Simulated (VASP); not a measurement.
Here is a VASP 6.6.1 calculation.

File INCAR:

```
SYSTEM = BeTe
ALGO = Normal
EDIFF = 1E-8
ENCUT = 520
ISIF = 2
ISMEAR = 0
LASPH = .True.
LCALCEPS = .True.
LCHARG = .False.
LMIXTAU = .True.
LREAL = .False.
LWAVE = .False.
METAGGA = R2SCAN
NELM = 100
PREC = Accurate
SIGMA = 0.01
```

The input KPOINTS:

```
k-points
0
Gamma
  6 6 6
  0 0 0
```

File POSCAR:

```
BeTe
1.0
    0.0786808171      2.8224457338      2.8224457338
    2.8224457338      0.0786808171      2.8224457338
    2.8224457338      2.8224457338      0.0786808171
Be Te
1 1
Direct
    0.0016841411      0.0016841411      0.0016841411
    0.2483158589      0.2483158589      0.2483158589
```

Potentials or basis: VASP PAW PBE potentials, release 64 (Be, Te).

The run is started by

```sh
$ cat potpaw_PBE.64/Be/POTCAR potpaw_PBE.64/Te/POTCAR > POTCAR
$ mpirun -np 1 vasp_std > vasp.out
```

(1) Estimate the electronic dielectric tensor (diagonal).

(2) What does it give for the Born charges (mean of the diagonal)?

(3) Estimate the band gap on the k mesh.

Answers

(1) 6.90.

(2) Be +1.34; Te -1.34 e.

(3) 2.05 eV (least direct gap 3.43 eV).

Caveat: the cell differs from its parent crystal (epitaxial 111 strain -3.0%); spin-orbit coupling is left out, which moves the levels of the heavy elements.

Cost: the VASP run behind this (2 atoms in its input) took 17 min of wall time on one MPI rank of virtual AMD Turin. The host was shared with other jobs.
